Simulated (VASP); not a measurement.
# ErBe (P4/mmm) in VASP: single point with PBE

Aim: the single point of ErBe with PBE.

Program: VASP 6.6.1. These are calculated values, not measurements. Logs are shortened: lines on timing, memory, paths and dates and some standing lists are left out, and cuts for length are marked.

### Step 1. The cell of the first run

It takes space group P4/mmm (No. 123, tetragonal). The conventional cell has a = 2.906 Å, b = 2.906 Å, c = 5.604 Å, α = 90.00°, β = 90.00°, γ = 90.00°. Er (site symmetry 4/mmm) has 2 Be at 2.80 Å and 4 Er at 2.91 Å within 3.7 Å. Within 3.7 Å of Be (site symmetry 4/mmm) lie 2 Er at 2.80 Å and 4 Be at 2.91 Å.

The cell was generated, and may not be a known phase.

### Step 2. Single point, PBE

INCAR

```
SYSTEM = ErBe
  PREC = Accurate
  ENCUT = 600
  EDIFF = 1E-6
  ISMEAR = 0
  SIGMA = 0.2
  LREAL = .FALSE.
  LASPH = .TRUE.
  NELM = 200
  ALGO = Normal
  ISIF = 2
  LWAVE = .FALSE.
  LCHARG = .FALSE.
  GGA = PE
  NBANDS = 19
  GGA_COMPAT = .FALSE.
  LMAXMIX = 6
```

KPOINTS

```
Automatic mesh
0
G
  7 7 5
  0 0 0
```

POSCAR

```
ErBe
1.0
    2.9064697648      0.0000000000      0.0000000000
    0.0000000000      2.9064697648      0.0000000000
    0.0000000000      0.0000000000      5.6035936593
Er Be
1 1
Direct
    0.0000000000      0.0000000000      0.5000000000
    0.0000000000      0.0000000000      0.0000000000
```

Potentials or basis: VASP PAW PBE potentials, release 64 (Er, Be).

Command:

```bash
$ cat potpaw_PBE.64/Er/POTCAR potpaw_PBE.64/Be/POTCAR > POTCAR
$ mpirun -np 1 vasp_std > vasp.out
```

OUTCAR:

```text
SYSTEM = ErBe
   PREC = Accurate
   ENCUT = 600
   EDIFF = 1E-6
   ISMEAR = 0
   LREAL = .FALSE.
   LASPH = .TRUE.
   NELM = 200
   ISIF = 2
   GGA = PE

 ion  position               nearest neighbor table
   1  0.000  0.000  0.500-   2 2.80   2 2.80
   2  0.000  0.000  0.000-   1 2.80   1 2.80

  LATTYP: Found a simple tetragonal cell.
 ALAT       =     2.9064697648
 C/A-ratio  =     1.9279724589

  Lattice vectors:

 A1 = (   2.9064697648,   0.0000000000,   0.0000000000)
 A2 = (   0.0000000000,   2.9064697648,   0.0000000000)
 A3 = (   0.0000000000,   0.0000000000,   5.6035936593)

Analysis of symmetry for initial positions (statically):
=====================================================================
 Subroutine PRICEL returns:
 Original cell was already a primitive cell.

 Routine SETGRP: Setting up the symmetry group for a
 simple tetragonal supercell.

 Subroutine GETGRP returns: Found 16 space group operations
 (whereof 16 operations were pure point group operations)
 out of a pool of 16 trial point group operations.

The static configuration has the point symmetry D_4h.

Analysis of symmetry for dynamics (positions and initial velocities):
=====================================================================
 Subroutine PRICEL returns:
 Original cell was already a primitive cell.

 Routine SETGRP: Setting up the symmetry group for a
 simple tetragonal supercell.

 Subroutine GETGRP returns: Found 16 space group operations
 (whereof 16 operations were pure point group operations)
 out of a pool of 16 trial point group operations.

The dynamic configuration has the point symmetry D_4h.

 Subroutine INISYM returns: Found 16 space group operations
 (whereof 16 operations are pure point group operations),
 and found     1 'primitive' translations

----------------------------------------------------------------------------------------

                                     Primitive cell

  volume of cell :      47.3367

  direct lattice vectors                    reciprocal lattice vectors
     2.906469765  0.000000000  0.000000000     0.344060004  0.000000000  0.000000000
     0.000000000  2.906469765  0.000000000     0.000000000  0.344060004  0.000000000
     0.000000000  0.000000000  5.603593659     0.000000000  0.000000000  0.178456908

  length of vectors
     2.906469765  2.906469765  5.603593659     0.344060004  0.344060004  0.178456908

  position of ions in fractional coordinates (direct lattice)
     0.000000000  0.000000000  0.500000000
     0.000000000  0.000000000  0.000000000

  ion indices of the primitive-cell ions
   primitive index   ion index
                 1           1
                 2           2

----------------------------------------------------------------------------------------

 KPOINTS: Automatic mesh

Automatic generation of k-mesh.
 Grid dimensions read from file:
 generate k-points for:    7    7    5

 Generating k-lattice:

  Cartesian coordinates                     Fractional coordinates (reciprocal lattice)
     0.049151429  0.000000000  0.000000000     0.142857143  0.000000000  0.000000000
     0.000000000  0.049151429  0.000000000     0.000000000  0.142857143  0.000000000
     0.000000000  0.000000000  0.035691382     0.000000000  0.000000000  0.200000000

  Length of vectors
     0.049151429  0.049151429  0.035691382

  Shift w.r.t. Gamma in fractional coordinates (k-lattice)
     0.000000000  0.000000000  0.000000000

 Subroutine IBZKPT returns following result:
 ===========================================

 Found     30 irreducible k-points:

 Following reciprocal coordinates:
            Coordinates               Weight
  0.000000  0.000000  0.000000      1.000000
  0.142857  0.000000  0.000000      4.000000
  0.285714  0.000000  0.000000      4.000000
  0.428571  0.000000  0.000000      4.000000
  0.142857  0.142857  0.000000      4.000000
  0.285714  0.142857  0.000000      8.000000
[... 16 lines left out ...]
  0.285714  0.000000  0.400000      8.000000
  0.428571  0.000000  0.400000      8.000000
 [... further k-points ...]
   k-points           NKPTS =     30   k-points in BZ     NKDIM =     30   number of bands    NBANDS=     19
   number of dos      NEDOS =    301   number of ions     NIONS =      2
   total plane-waves  NPLWV =  27648
   dimension x,y,z NGX =    24 NGY =   24 NGZ =   48
   dimension x,y,z NGXF=    48 NGYF=   48 NGZF=   96
   ions per type =               1   1
   NGX,Y,Z   is equivalent  to a cutoff of  13.73, 13.73, 14.24 a.u.
   NGXF,Y,Z  is equivalent  to a cutoff of  27.46, 27.46, 28.48 a.u.
 SYSTEM =  ErBe
   PREC   = accura    normal or accurate (medium, high low for compatibility)
   ISTART =      0    job   : 0-new  1-cont  2-samecut
   ICHARG =      2    charge: 1-file 2-atom 10-const
   ISPIN  =      1    spin polarized calculation?
   LNONCOLLINEAR =      F non collinear calculations
   LSORBIT =      F    spin-orbit coupling
   LASPH  =      T    aspherical Exc in radial PAW
   ENCUT  =  600.0 eV  44.10 Ry    6.64 a.u.   5.80  5.80 11.19*2*pi/ulx,y,z
   NELM   =    200;   NELMIN=  2; NELMDL= -5     # of ELM steps
   EDIFF  = 0.1E-05   stopping-criterion for ELM
   LREAL  =      F    real-space projection
   EDIFFG = 0.1E-04   stopping-criterion for IOM
   NSW    =      0    number of steps for IOM
   IBRION =     -1    ionic relax: 0-MD 1-quasi-New 2-CG
   NFREE  =      0    steps in history (QN), initial steepest desc. (CG)
   ISIF   =      2    stress and relaxation
   ISYM   =      2    0-nonsym 1-usesym 2-fastsym
   POTIM  = 0.5000    time-step for ionic-motion
   TEBEG  =    0.0;   TEEND  =   0.0 temperature during run
   PSTRESS=    0.0 pullay stress
   NELECT =      24.0000    total number of electrons
   NUPDOWN=      -1.0000    fix difference up-down
   EMIN   =  10.00;   EMAX   =-10.00  energy-range for DOS
   EFERMI =   0.00;   METHOD = LEGACY
   ISMEAR =     0;   SIGMA  =   0.20  broadening in eV -4-tet -1-fermi 0-gaus
   EFERMI_NEDOS =   21; number of points for ismear=-14 and -15
   IALGO  =     38    algorithm
   IMIX   =      4    mixing-type and parameters
     AMIX     =   0.40;   BMIX     =  1.00
     AMIX_MAG =   1.60;   BMIX_MAG =  1.00
  volume/ion in A,a.u.               =      23.67       159.72
  Fermi-wavevector in a.u.,A,eV,Ry     =   1.305407  2.466861 23.185505  1.704087
  Thomas-Fermi vector in A             =   2.436278
   LORBIT       =      0    0 simple, 1 ext, 2 COOP (PROOUT), +10 PAW based schemes
   GGA     = PE    functional components
   LHFCALC =     F    Hartree Fock is set to
   AEXX    =    0.0000 exact exchange contribution
   IVDW    =     0    specifies the selected vdW correction
   LEPSILON=     F    determine dielectric tensor
   LRPA    =     F    only Hartree local field effects (RPA)
 non-spin polarized calculation
 Gauss-broadening in eV      SIGMA  =   0.20
  energy-cutoff  :      600.00
  volume of cell :       47.34
 maximum number of plane-waves:      1596
 NGX is ok and might be reduce to    24

 number of electron      23.9999998 magnetization

 Free energy of the ion-electron system (eV)
  ---------------------------------------------------
  ext. energy  EPLUGINS =         0.00000000
  ---------------------------------------------------
  free energy    TOTEN  =        -5.22284840 eV

  energy without entropy =       -4.89849138  energy(sigma->0) =       -5.06066989

 E-fermi :   1.8264     XC(G=0):  -9.4499

 val. band max:        1.8226955021   @ k =   0.2857   0.0000   0.0000
 cond. band min:       1.8406021286   @ k =   0.1429   0.0000   0.2000
 fundamental gap:      0.0179066265
 Fermi energy:         1.8263636471

 k-point     1 :       0.0000    0.0000    0.0000
  band No.  band energies     occupation
      1     -46.4574      2.00000
      2     -20.8087      2.00000
      3     -20.0338      2.00000
      4     -20.0338      2.00000
      5      -3.8397      2.00000
      6      -0.0629      2.00000
[... 11 lines left out ...]
     18       8.7403      0.00000
     19       9.5531      0.00000

 k-point     2 :       0.1429    0.0000    0.0000
  band No.  band energies     occupation
      1     -46.4274      2.00000
      2     -20.7633      2.00000
      3     -20.4117      2.00000
      4     -20.0009      2.00000
      5      -3.4582      2.00000
      6       0.4997      2.00000
[... 11 lines left out ...]
     18       8.4142      0.00000
     19       8.8976      0.00000

 k-point     3 :       0.2857    0.0000    0.0000
  band No.  band energies     occupation
      1     -46.3593      2.00000
      2     -21.1879      2.00000
      3     -20.6596      2.00000
      4     -19.9262      2.00000
      5      -2.4352      2.00000
      6       1.2781      1.99989
[... 11 lines left out ...]
     18       8.3371      0.00000
     19       8.5319      0.00000

 k-point     4 :       0.4286    0.0000    0.0000
  band No.  band energies     occupation
      1     -46.3038      2.00000
      2     -21.7530      2.00000
      3     -20.5744      2.00000
      4     -19.8654      2.00000
      5      -0.9184      2.00000
      6       1.1667      2.00000
[... 11 lines left out ...]
     18       7.2219      0.00000
     19       9.0851      0.00000

 k-point     5 :       0.1429    0.1429    0.0000
  band No.  band energies     occupation
      1     -46.3976      2.00000
      2     -20.7188      2.00000
      3     -20.3980      2.00000
      4     -20.3499      2.00000
      5      -3.0904      2.00000
      6       1.0684      2.00000
[... 11 lines left out ...]
     18       7.3463      0.00000
     19       7.5441      0.00000
[... 334 lines left out ...]
      2     -20.8102      2.00000
      3     -20.0337      2.00000
      4     -20.0337      2.00000
      5      -2.9574      2.00000
      6      -1.7028      2.00000
[... 11 lines left out ...]
     18       8.6661      0.00000
     19      10.9732      0.00000

 k-point    22 :       0.1429    0.0000    0.4000
  band No.  band energies     occupation
      1     -46.4274      2.00000
      2     -20.7645      2.00000
      3     -20.4115      2.00000
      4     -20.0009      2.00000
      5      -2.6424      2.00000
      6      -1.2043      2.00000
[... 11 lines left out ...]
     18       8.1354      0.00000
     19      10.2161      0.00000

 k-point    23 :       0.2857    0.0000    0.4000
  band No.  band energies     occupation
      1     -46.3593      2.00000
      2     -21.1876      2.00000
      3     -20.6601      2.00000
      4     -19.9262      2.00000
      5      -1.8135      2.00000
      6      -0.0719      2.00000
[... 11 lines left out ...]
     18       8.3619      0.00000
     19       8.5992      0.00000

 k-point    24 :       0.4286    0.0000    0.4000
  band No.  band energies     occupation
      1     -46.3038      2.00000
      2     -21.7527      2.00000
      3     -20.5744      2.00000
      4     -19.8654      2.00000
      5      -0.6185      2.00000
      6       0.8345      2.00000
[... 11 lines left out ...]
     18       7.2312      0.00000
     19       9.0322      0.00000

 [... further k-points ...]
[... 5 lines left out ...]
  --------------------------------------------------------------------------------------
  -------------------------------------------------------------------------------------
  Total       -0.9156127     -0.9156127      0.1297338      0.0000000      0.0000000      0.0000000
  in kB      -30.9901825    -30.9901825      4.3910195      0.0000000      0.0000000      0.0000000
  external PRESSURE =     -19.1964485 kB  Pullay stress =       0.0000000 kB

 VOLUME and BASIS-vectors are now :
 -----------------------------------------------------------------------------
  energy-cutoff  :      600.00
  volume of cell :       47.34
      direct lattice vectors                 reciprocal lattice vectors
     2.906469765  0.000000000  0.000000000     0.344060004  0.000000000  0.000000000
     0.000000000  2.906469765  0.000000000     0.000000000  0.344060004  0.000000000
     0.000000000  0.000000000  5.603593659     0.000000000  0.000000000  0.178456908

 POSITION                                       TOTAL-FORCE (eV/Angst)
 -----------------------------------------------------------------------------------
      0.00000      0.00000      2.80180         0.000000      0.000000      0.000000
      0.00000      0.00000      0.00000         0.000000      0.000000      0.000000
 -----------------------------------------------------------------------------------
    total drift:                               -0.000000      0.000000      0.000000

  FREE ENERGIE OF THE ION-ELECTRON SYSTEM (eV)
  ---------------------------------------------------
  free  energy   TOTEN  =        -5.2228483974 eV

  energy  without entropy=       -4.8984913770  energy(sigma->0) =       -5.06066989
```

Run time: 52 s. Hardware: 1 thread of Intel Xeon 8481C, shared host; peak memory 0.2 GiB.

What came out:

| Item | Value |
| --- | --- |
| Free energy | -5.2228 eV |
| Pressure | -1.9 GPa |
| Band gap on the k mesh | zero (bands 12 and 13 overlap by 0.14 eV) |

Caveat: spin-orbit coupling is left out, which moves the levels of the heavy elements; semilocal functionals describe open f shells poorly, which spoils levels, moments and volumes. Spin polarisation is off, so any magnetic state and its effect on volume and gap are missing.
